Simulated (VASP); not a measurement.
# CrIrPt2 in VASP: single point with PBE

Aim: the single point of CrIrPt2 with PBE.

Everything below comes from runs of VASP 6.6.1. Logs are shortened: lines on timing, memory, paths and dates and some standing lists are left out, and cuts for length are marked.

### Step 1. The cell of the first run

The cell holds a slab with vacuum, 4 atoms: a = 3.765 Å, b = 5.439 Å, c = 12.360 Å, α = 90.00°, β = 90.00°, γ = 90.24°.

### Step 2. Single point, PBE

Contents of INCAR:

```
ALGO = Normal
EDIFF = 1E-6
ENCUT = 400
GGA = PE
GGA_COMPAT = F
ISIF = 2
ISMEAR = -1
LASPH = T
LCHARG = F
LREAL = F
LWAVE = F
NBANDS = 28
NELM = 120
NELMDL = -8
PREC = Accurate
SIGMA = 0.1
```

Contents of KPOINTS:

```
k-points
0
Gamma
  5 4 1
```

Contents of POSCAR:

```
CrIrPt2
1.0
    3.7652520000      0.0000000000      0.0000000000
   -0.0223340000      5.4392350000      0.0000000000
    0.0000000000      0.0000000000     12.3603180000
Ir Pt Cr
1 2 1
Direct
    0.0044770000      0.5990050000      0.0603230000
    0.4971270000      0.3654430000      0.1712320000
    0.5203340000      0.8991650000      0.1681550000
    0.9656570000      0.1154220000      0.0574230000
```

Potentials or basis: VASP PAW PBE potentials, release 64 (Ir, Pt, Cr_pv).

Run with:

```sh
$ cat potpaw_PBE.64/Ir/POTCAR potpaw_PBE.64/Pt/POTCAR potpaw_PBE.64/Cr_pv/POTCAR > POTCAR
$ mpirun -np 1 vasp_std > vasp.out
```

OUTCAR:

```text
EDIFF = 1E-6
   ENCUT = 400
   GGA = PE
   ISIF = 2
   ISMEAR = -1
   LASPH = T
   LREAL = F
   NELM = 120
   NELMDL = -8
   PREC = Accurate

 ion  position               nearest neighbor table
   1  0.004  0.599  0.060-   4 2.63   2 2.64   2 2.67   3 2.79   4 2.81   3 2.86
   2  0.497  0.365  0.171-   3 2.54   1 2.64   4 2.64   1 2.67   4 2.79   3 2.90
   3  0.520  0.899  0.168-   4 2.46   2 2.54   4 2.76   1 2.79   1 2.86   2 2.90
   4  0.966  0.115  0.057-   3 2.46   1 2.63   2 2.64   3 2.76   2 2.79   1 2.81

  LATTYP: Found a simple monoclinic cell.
 ALAT       =     3.7652520000
 B/A-ratio  =     3.2827332673
 C/A-ratio  =     1.4445994193
 COS(beta)  =    -0.0041060575

  Lattice vectors:

 A1 = (   3.7652520000,   0.0000000000,   0.0000000000)
 A2 = (   0.0000000000,   0.0000000000, -12.3603180000)
 A3 = (  -0.0223340000,   5.4392350000,   0.0000000000)

Analysis of symmetry for initial positions (statically):
=====================================================================
 Subroutine PRICEL returns:
 Original cell was already a primitive cell.

 Routine SETGRP: Setting up the symmetry group for a
 simple monoclinic supercell.

 Subroutine GETGRP returns: Found  1 space group operations
 (whereof  1 operations were pure point group operations)
 out of a pool of  4 trial point group operations.

The static configuration has the point symmetry C_1 .

Analysis of symmetry for dynamics (positions and initial velocities):
=====================================================================
 Subroutine PRICEL returns:
 Original cell was already a primitive cell.

 Routine SETGRP: Setting up the symmetry group for a
 simple monoclinic supercell.

 Subroutine GETGRP returns: Found  1 space group operations
 (whereof  1 operations were pure point group operations)
 out of a pool of  4 trial point group operations.

The dynamic configuration has the point symmetry C_1 .

 Subroutine INISYM returns: Found  1 space group operations
 (whereof  1 operations are pure point group operations),
 and found     1 'primitive' translations

----------------------------------------------------------------------------------------
[... 76 lines left out ...]
   ICHARG =      2    charge: 1-file 2-atom 10-const
   ISPIN  =      1    spin polarized calculation?
   LNONCOLLINEAR =      F non collinear calculations
   LSORBIT =      F    spin-orbit coupling
   LASPH  =      T    aspherical Exc in radial PAW
   ENCUT  =  400.0 eV  29.40 Ry    5.42 a.u.   6.14  8.87 20.16*2*pi/ulx,y,z
   NELM   =    120;   NELMIN=  2; NELMDL= -8     # of ELM steps
   EDIFF  = 0.1E-05   stopping-criterion for ELM
   LREAL  =      F    real-space projection
   EDIFFG = 0.1E-04   stopping-criterion for IOM
   NSW    =      0    number of steps for IOM
   IBRION =     -1    ionic relax: 0-MD 1-quasi-New 2-CG
   NFREE  =      0    steps in history (QN), initial steepest desc. (CG)
   ISIF   =      2    stress and relaxation
   ISYM   =      2    0-nonsym 1-usesym 2-fastsym
   POTIM  = 0.5000    time-step for ionic-motion
   TEBEG  =    0.0;   TEEND  =   0.0 temperature during run
   PSTRESS=    0.0 pullay stress
   NELECT =      41.0000    total number of electrons
   NUPDOWN=      -1.0000    fix difference up-down
   EMIN   =  10.00;   EMAX   =-10.00  energy-range for DOS
   EFERMI =   0.00;   METHOD = LEGACY
   ISMEAR =    -1;   SIGMA  =   0.10  broadening in eV -4-tet -1-fermi 0-gaus
   EFERMI_NEDOS =   21; number of points for ismear=-14 and -15
   IALGO  =     38    algorithm
   IMIX   =      4    mixing-type and parameters
     AMIX     =   0.40;   BMIX     =  1.00
     AMIX_MAG =   1.60;   BMIX_MAG =  1.00
  volume/ion in A,a.u.               =      63.29       427.07
  Fermi-wavevector in a.u.,A,eV,Ry     =   0.892378  1.686350 10.834847  0.796339
  Thomas-Fermi vector in A             =   2.014320
   LORBIT       =      0    0 simple, 1 ext, 2 COOP (PROOUT), +10 PAW based schemes
   GGA     = PE    functional components
   LHFCALC =     F    Hartree Fock is set to
   AEXX    =    0.0000 exact exchange contribution
   IVDW    =     0    specifies the selected vdW correction
   LEPSILON=     F    determine dielectric tensor
   LRPA    =     F    only Hartree local field effects (RPA)
 non-spin polarized calculation
  energy-cutoff  :      400.00
  volume of cell :      253.14
 maximum number of plane-waves:      4634
 NGX is ok and might be reduce to    28
   NGX = 13   NGY = 17   NGZ = 41

 number of electron      40.9999997 magnetization

 Free energy of the ion-electron system (eV)
  ---------------------------------------------------
  ext. energy  EPLUGINS =         0.00000000
  ---------------------------------------------------
  free energy    TOTEN  =       -24.52096217 eV

  energy without entropy =      -24.19434989  energy(sigma->0) =      -24.35765603

 E-fermi :  -1.3184     XC(G=0):  -4.7306

 val. band max:       -1.3358886995   @ k =   0.4000   0.2500   0.0000
 cond. band min:      -1.3115061232   @ k =   0.0000   0.0000   0.0000
 fundamental gap:      0.0243825762
 Fermi energy:        -1.3183535355

 k-point     1 :       0.0000    0.0000    0.0000
  band No.  band energies     occupation
      1     -44.7751      2.00000
      2     -44.6763      2.00000
      3     -44.6273      2.00000
      4      -8.0358      2.00000
      5      -6.4376      2.00000
      6      -5.8965      2.00000
[... 330 lines left out ...]
     27       0.9275      0.00000
     28       2.8410      0.00000

------------------------ aborting loop because EDIFF is reached ----------------------------------------

  FORCE on cell =-STRESS in cart. coord.  units (eV):
  Direction    XX          YY          ZZ          XY          YZ          ZX
  --------------------------------------------------------------------------------------
  -------------------------------------------------------------------------------------
  Total       -9.3201543     -9.9643176     -6.4106434      0.1342995     -1.3999577     -0.8877552
  in kB      -58.9891546    -63.0661948    -40.5742674      0.8500086     -8.8606171     -5.6187834
  external PRESSURE =     -54.2098722 kB  Pullay stress =       0.0000000 kB

 VOLUME and BASIS-vectors are now :
 -----------------------------------------------------------------------------
  energy-cutoff  :      400.00
  volume of cell :      253.14
      direct lattice vectors                 reciprocal lattice vectors
     3.765252000  0.000000000  0.000000000     0.265586473  0.001090523  0.000000000
    -0.022334000  5.439235000  0.000000000     0.000000000  0.183849383  0.000000000
     0.000000000  0.000000000 12.360318000     0.000000000  0.000000000  0.080904067

 POSITION                                       TOTAL-FORCE (eV/Angst)
 -----------------------------------------------------------------------------------
      0.00348      3.25813      0.74561        -0.011076      0.457699      2.006435
      1.86365      1.98773      2.11648        -0.092165      0.381255     -2.347131
      1.93911      4.89077      2.07845        -0.555042     -1.425321     -2.223478
      3.63336      0.62781      0.70977         0.658283      0.586367      2.564174
 -----------------------------------------------------------------------------------
    total drift:                                0.000430     -0.001538     -0.000980

  FREE ENERGIE OF THE ION-ELECTRON SYSTEM (eV)
  ---------------------------------------------------
  free  energy   TOTEN  =       -24.5209621694 eV

  energy  without entropy=      -24.1943498920  energy(sigma->0) =      -24.35765603
```

stdout:

```text
POSCAR found type information on POSCAR IrPtCr
 POSCAR found :  3 types and       4 ions
 scaLAPACK will be used
 LDA part: xc-table for (Slater+PW92), standard interpolation
 POSCAR, INCAR and KPOINTS ok, starting setup
 FFT: planning ... GRIDC
 FFT: planning ... GRID_SOFT
 FFT: planning ... GRID
 WAVECAR not read
 entering main loop
```

It took 2 min on 1 thread of Intel Xeon 8481C, shared host; peak memory 0.3 GiB.

Results:

| Quantity | Value |
| --- | --- |
| Free energy | -24.5210 eV |
| Largest force | 2.711 eV/Å |
| Band gap on the k mesh | zero (an odd number of electrons rules out a gap without spin polarisation) |

Forces in eV/Å, atoms in the order of the input:
```
Ir  -0.011  0.458  2.006
Pt  -0.092  0.381 -2.347
Pt  -0.555 -1.425 -2.223
Cr   0.658  0.586  2.564
```

Caveat: there is no dipole correction, which matters where the two faces differ; spin-orbit coupling is left out, which moves the levels of the heavy elements; the run has no spin polarisation.

The gap in the log of VASP goes by the Fermi energy; the results here count the filled bands.